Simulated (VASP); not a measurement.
# WC in VASP: single point with PBE

Aim: the single point of WC with PBE.

All numbers are computed with VASP 6.6.1; they aren't measurements. Logs are shortened: lines on timing, memory, paths and dates and some standing lists are left out, and cuts for length are marked.

## Step 1: The cell of the first run

The cell holds a slab with vacuum, 10 atoms: a = 2.850 Å, b = 5.058 Å, c = 19.841 Å, α = 90.00°, β = 90.00°, γ = 90.00°.

## Step 2: Single point, PBE

The input, INCAR:

```
PREC = Accurate ; ENCUT = 520
EDIFF = 1E-6 ; ISMEAR = 1
SIGMA = 0.1 ; LREAL = False
LASPH = True ; NELM = 120
ALGO = Normal ; ISIF = 2
LWAVE = False ; LCHARG = False
LDIPOL = True ; IDIPOL = 3
DIPOL = 0.5 0.5 0.500 ; GGA = PE
NBANDS = 56 ; GGA_COMPAT = False
NELMDL = -8
```

The input, KPOINTS:

```
regular mesh
0
Gamma
  14 8 1
```

The input, POSCAR:

```
WC
1.0
    2.8499273737      0.0000000000      0.0000000000
    0.0000000000      5.0583162568      0.0000000000
    0.0000000000      0.0000000000     19.8408405538
W C
5 5
Direct
    0.0000000000     -0.0205739538      0.3584527373
    0.0000000000      0.4984410990      0.4259355603
    0.0000000000     -0.0017064701      0.4999999996
    0.0000000000      0.4984411006      0.5740644405
    0.0000000000     -0.0205739488      0.6415472625
    0.5000000000      0.6896474483      0.3606252193
    0.5000000000      0.1684220945      0.4257602749
    0.5000000000      0.6631680770      0.5000000000
    0.5000000000      0.1684220955      0.5742397248
    0.5000000000      0.6896474578      0.6393747808
```

Potentials or basis: VASP PAW PBE potentials, release 64 (W_sv, C).

On the command line:

```
cat potpaw_PBE.64/W_sv/POTCAR potpaw_PBE.64/C/POTCAR > POTCAR
mpirun -np 1 vasp_std > vasp.out
```

OUTCAR:

```text
PREC = Accurate
   ENCUT = 520
   EDIFF = 1E-6
   ISMEAR = 1
   LREAL = False
   LASPH = True
   NELM = 120
   ISIF = 2
   GGA = PE
   NELMDL = -8

 ion  position               nearest neighbor table
   1  0.000  0.979  0.358-   6 2.04   6 2.04   7 2.17   7 2.17   2 2.78   3 2.81   2 2.95
   2  0.000  0.498  0.426-   6 2.16   6 2.16   7 2.19   7 2.19   8 2.21   8 2.21   1 2.78   3 2.92
                             3 2.93   4 2.94   1 2.95
   3  0.000  0.998  0.500-   8 2.21   8 2.21   7 2.22   7 2.22   9 2.22   9 2.22   1 2.81   5 2.81
                             2 2.92   4 2.92   2 2.93   4 2.93
   4  0.000  0.498  0.574-  10 2.16  10 2.16   9 2.19   9 2.19   8 2.21   8 2.21   5 2.78   3 2.92
                             3 2.93   2 2.94   5 2.95
   5  0.000  0.979  0.642-  10 2.04  10 2.04   9 2.17   9 2.17   4 2.78   3 2.81   4 2.95
   6  0.500  0.690  0.361-   1 2.04   1 2.04   2 2.16   2 2.16
   7  0.500  0.168  0.426-   1 2.17   1 2.17   2 2.19   2 2.19   3 2.22   3 2.22
   8  0.500  0.663  0.500-   2 2.21   2 2.21   4 2.21   4 2.21   3 2.21   3 2.21
   9  0.500  0.168  0.574-   5 2.17   5 2.17   4 2.19   4 2.19   3 2.22   3 2.22
  10  0.500  0.690  0.639-   5 2.04   5 2.04   4 2.16   4 2.16

  LATTYP: Found a simple orthorhombic cell.
 ALAT       =     2.8499273737
 B/A-ratio  =     1.7748930388
 C/A-ratio  =     6.9618758488

  Lattice vectors:

 A1 = (   2.8499273737,   0.0000000000,   0.0000000000)
 A2 = (   0.0000000000,   5.0583162568,   0.0000000000)
 A3 = (   0.0000000000,   0.0000000000,  19.8408405538)

Analysis of symmetry for initial positions (statically):
=====================================================================
 Subroutine PRICEL returns:
 Original cell was already a primitive cell.

 Routine SETGRP: Setting up the symmetry group for a
 simple orthorhombic supercell.

 Subroutine GETGRP returns: Found  4 space group operations
 (whereof  4 operations were pure point group operations)
 out of a pool of  8 trial point group operations.

The static configuration has the point symmetry C_2v.

Analysis of symmetry for dynamics (positions and initial velocities):
=====================================================================
 Subroutine PRICEL returns:
 Original cell was already a primitive cell.

 Routine SETGRP: Setting up the symmetry group for a
 simple orthorhombic supercell.

 Subroutine GETGRP returns: Found  4 space group operations
 (whereof  4 operations were pure point group operations)
 out of a pool of  8 trial point group operations.

The dynamic configuration has the point symmetry C_2v.

 Subroutine INISYM returns: Found  4 space group operations
 (whereof  4 operations are pure point group operations),
 and found     1 'primitive' translations

----------------------------------------------------------------------------------------

                                     Primitive cell

  volume of cell :     286.0223

  direct lattice vectors                    reciprocal lattice vectors
     2.849927374  0.000000000  0.000000000     0.350886135  0.000000000  0.000000000
     0.000000000  5.058316257  0.000000000     0.000000000  0.197694242  0.000000000
     0.000000000  0.000000000 19.840840554     0.000000000  0.000000000  0.050401090

  length of vectors
     2.849927374  5.058316257 19.840840554     0.350886135  0.197694242  0.050401090

  position of ions in fractional coordinates (direct lattice)
     0.000000000  0.979426046  0.358452737
     0.000000000  0.498441099  0.425935560
     0.000000000  0.998293530  0.500000000
     0.000000000  0.498441101  0.574064441
     0.000000000  0.979426051  0.641547262
     0.500000000  0.689647448  0.360625219
     0.500000000  0.168422095  0.425760275
     0.500000000  0.663168077  0.500000000
     0.500000000  0.168422095  0.574239725
     0.500000000  0.689647458  0.639374781

  ion indices of the primitive-cell ions
   primitive index   ion index
                 1           1
                 2           2
                 3           3
                 4           4
                 5           5
                 6           6
                 7           7
                 8           8
                 9           9
                10          10

----------------------------------------------------------------------------------------

 KPOINTS: regular mesh

Automatic generation of k-mesh.
 Grid dimensions read from file:
 generate k-points for:   14    8    1

 Generating k-lattice:

  Cartesian coordinates                     Fractional coordinates (reciprocal lattice)
     0.025063295  0.000000000  0.000000000     0.071428571  0.000000000  0.000000000
     0.000000000  0.024711780  0.000000000     0.000000000  0.125000000  0.000000000
     0.000000000  0.000000000  0.050401090     0.000000000  0.000000000  1.000000000

  Length of vectors
     0.025063295  0.024711780  0.050401090

  Shift w.r.t. Gamma in fractional coordinates (k-lattice)
     0.000000000  0.000000000  0.000000000

 Subroutine IBZKPT returns following result:
 ===========================================

 Found     40 irreducible k-points:

 Following reciprocal coordinates:
            Coordinates               Weight
  0.000000  0.000000  0.000000      1.000000
  0.071429  0.000000  0.000000      2.000000
  0.142857  0.000000  0.000000      2.000000
  0.214286  0.000000  0.000000      2.000000
  0.285714  0.000000  0.000000      2.000000
  0.357143  0.000000  0.000000      2.000000
[... 16 lines left out ...]
  0.428571  0.250000  0.000000      4.000000
  0.500000  0.250000  0.000000      2.000000
 [... further k-points ...]
   k-points           NKPTS =     40   k-points in BZ     NKDIM =     40   number of bands    NBANDS=     56
   number of dos      NEDOS =    301   number of ions     NIONS =     10
   total plane-waves  NPLWV = 144000
   dimension x,y,z NGX =    24 NGY =   40 NGZ =  150
   dimension x,y,z NGXF=    48 NGYF=   80 NGZF=  300
   ions per type =               5   5
   NGX,Y,Z   is equivalent  to a cutoff of  14.00, 13.15, 12.57 a.u.
   NGXF,Y,Z  is equivalent  to a cutoff of  28.00, 26.29, 25.14 a.u.
 SYSTEM =  unknown system
   PREC   = accura    normal or accurate (medium, high low for compatibility)
   ISTART =      0    job   : 0-new  1-cont  2-samecut
   ICHARG =      2    charge: 1-file 2-atom 10-const
   ISPIN  =      1    spin polarized calculation?
   LNONCOLLINEAR =      F non collinear calculations
   LSORBIT =      F    spin-orbit coupling
   LASPH  =      T    aspherical Exc in radial PAW
   ENCUT  =  520.0 eV  38.22 Ry    6.18 a.u.   5.30  9.41 36.89*2*pi/ulx,y,z
   NELM   =    120;   NELMIN=  2; NELMDL= -8     # of ELM steps
   EDIFF  = 0.1E-05   stopping-criterion for ELM
   LREAL  =      F    real-space projection
[... 7 lines left out ...]
   TEBEG  =    0.0;   TEEND  =   0.0 temperature during run
   PSTRESS=    0.0 pullay stress
   NELECT =      90.0000    total number of electrons
   NUPDOWN=      -1.0000    fix difference up-down
   EMIN   =  10.00;   EMAX   =-10.00  energy-range for DOS
   EFERMI =   0.00;   METHOD = LEGACY
   ISMEAR =     1;   SIGMA  =   0.10  broadening in eV -4-tet -1-fermi 0-gaus
   EFERMI_NEDOS =   21; number of points for ismear=-14 and -15
   IALGO  =     38    algorithm
   IMIX   =      4    mixing-type and parameters
     AMIX     =   0.40;   BMIX     =  1.00
     AMIX_MAG =   1.60;   BMIX_MAG =  1.00
  volume/ion in A,a.u.               =      28.60       193.02
  Fermi-wavevector in a.u.,A,eV,Ry     =   1.113497  2.104204 16.869532  1.239876
  Thomas-Fermi vector in A             =   2.250082
   LORBIT       =      0    0 simple, 1 ext, 2 COOP (PROOUT), +10 PAW based schemes
   GGA     = PE    functional components
   LHFCALC =     F    Hartree Fock is set to
   AEXX    =    0.0000 exact exchange contribution
   IVDW    =     0    specifies the selected vdW correction
   LEPSILON=     F    determine dielectric tensor
   LRPA    =     F    only Hartree local field effects (RPA)
 non-spin polarized calculation
 Methfessel and Paxton  Order N= 1 SIGMA  =   0.10
  energy-cutoff  :      520.00
  volume of cell :      286.02
 maximum number of plane-waves:      7773
 NGX is ok and might be reduce to    24
   NGX = 11   NGY = 19   NGZ = 73

 dipolmoment           0.000000      0.000000      0.000000 electrons x Angstroem

 number of electron      89.9999995 magnetization

 dipolmoment           0.000000      0.000000     -0.000000 electrons x Angstroem

 Free energy of the ion-electron system (eV)
  ---------------------------------------------------
  ext. energy  EPLUGINS =         0.00000000
  ---------------------------------------------------
  free energy    TOTEN  =      -105.50882559 eV

  energy without entropy =     -105.50610725  energy(sigma->0) =     -105.50791948

 E-fermi :   1.2303     XC(G=0):  -6.0893

 val. band max:        1.2215655477   @ k =   0.1429   0.2500   0.0000
 cond. band min:       1.2334627736   @ k =   0.3571   0.5000   0.0000
 fundamental gap:      0.0118972259
 Fermi energy:         1.2302796653

 k-point     1 :       0.0000    0.0000    0.0000
  band No.  band energies     occupation
      1     -73.0672      2.00000
      2     -73.0462      2.00000
      3     -73.0100      2.00000
      4     -72.8651      2.00000
      5     -72.8640      2.00000
      6     -37.7069      2.00000
[... 48 lines left out ...]
     55       4.2028      0.00000
     56       4.6405      0.00000

 k-point     2 :       0.0714    0.0000    0.0000
  band No.  band energies     occupation
      1     -73.0653      2.00000
      2     -73.0444      2.00000
      3     -73.0082      2.00000
      4     -72.8633      2.00000
      5     -72.8621      2.00000
      6     -37.7017      2.00000
[... 1291 lines left out ...]
  band No.  band energies     occupation
      1     -73.0246      2.00000
      2     -73.0078      2.00000
      3     -72.9768      2.00000
      4     -72.8284      2.00000
      5     -72.8271      2.00000
      6     -37.7204      2.00000
[... 48 lines left out ...]
     55       5.9329      0.00000
     56       6.0542      0.00000

 [... further k-points ...]

------------------------ aborting loop because EDIFF is reached ----------------------------------------

 vacuum level on the upper side and lower side of the slab       (xc-potential included)        -0.153        -0.153

  FORCE on cell =-STRESS in cart. coord.  units (eV):
  Direction    XX          YY          ZZ          XY          YZ          ZX
  --------------------------------------------------------------------------------------
  -------------------------------------------------------------------------------------
  Total       -0.2453922      2.0941365      0.4321038      0.0000000      0.0000000      0.0000000
  in kB       -1.3745846     11.7304788      2.4204651      0.0000000      0.0000000      0.0000000
  external PRESSURE =       4.2587864 kB  Pullay stress =       0.0000000 kB

 VOLUME and BASIS-vectors are now :
 -----------------------------------------------------------------------------
  energy-cutoff  :      520.00
  volume of cell :      286.02
      direct lattice vectors                 reciprocal lattice vectors
     2.849927374  0.000000000  0.000000000     0.350886135  0.000000000  0.000000000
     0.000000000  5.058316257  0.000000000     0.000000000  0.197694242  0.000000000
     0.000000000  0.000000000 19.840840554     0.000000000  0.000000000  0.050401090

 POSITION                                       TOTAL-FORCE (eV/Angst)
 -----------------------------------------------------------------------------------
      0.00000      4.95425      7.11200        -0.000000      0.032491     -0.052192
      0.00000      2.52127      8.45092        -0.000000     -0.007068     -0.008945
      0.00000      5.04968      9.92042        -0.000000      0.006390      0.000000
      0.00000      2.52127     11.38992         0.000000     -0.007068      0.008945
      0.00000      4.95425     12.72884        -0.000000      0.032491      0.052192
      1.42496      3.48845      7.15511        -0.000000     -0.027249     -0.032905
      1.42496      0.85193      8.44744        -0.000000     -0.000437     -0.002343
      1.42496      3.35451      9.92042        -0.000000     -0.001862      0.000000
      1.42496      0.85193     11.39340        -0.000000     -0.000437      0.002343
      1.42496      3.48845     12.68573        -0.000000     -0.027249      0.032905
 -----------------------------------------------------------------------------------
    total drift:                                0.000000     -0.000320     -0.000006

  FREE ENERGIE OF THE ION-ELECTRON SYSTEM (eV)
  ---------------------------------------------------
  free  energy   TOTEN  =      -105.5088255946 eV

  energy  without entropy=     -105.5061072450  energy(sigma->0) =     -105.50791948

 vacuum level on the upper side and lower side of the slab         5.767         5.767
```

Wall time 12 min (1 thread of Intel Xeon Platinum 8488C (Sapphire Rapids), shared host); peak memory 0.69 GiB.

What came out:

| Item | Value |
| --- | --- |
| Free energy | -105.5088 eV |
| Largest force | 0.061 eV/Å |
| Band gap on the k mesh | zero (bands 45 and 46 overlap by 0.98 eV) |

Forces in eV/Å, atoms in the order of the input:
```
W    0.000  0.032 -0.052
W    0.000 -0.007 -0.009
W    0.000  0.006  0.000
W    0.000 -0.007  0.009
W    0.000  0.032  0.052
C    0.000 -0.027 -0.033
C    0.000  0.000 -0.002
C    0.000 -0.002  0.000
C    0.000  0.000  0.002
C    0.000 -0.027  0.033
```

Levels at points of the mesh, in eV from the Fermi level:
```tsv
k point	band 42	band 43	band 44	band 45	band 46	band 47	band 48	band 49
(0.00, 0.00, 0.00)	-1.23	-1.12	-0.19	-0.15	0.08	0.55	0.91	0.96
(0.50, 0.00, 0.00)	-1.10	-0.96	-0.76	-0.42	0.92	1.34	1.63	1.99
(0.00, 0.50, 0.00)	-1.70	-1.56	-0.45	-0.42	0.64	0.76	1.81	1.85
(0.50, 0.50, 0.00)	-1.65	-1.46	-0.11	0.86	1.10	1.21	1.29	1.94
```

Caveat: spin-orbit coupling is left out, which moves the levels of the heavy elements.
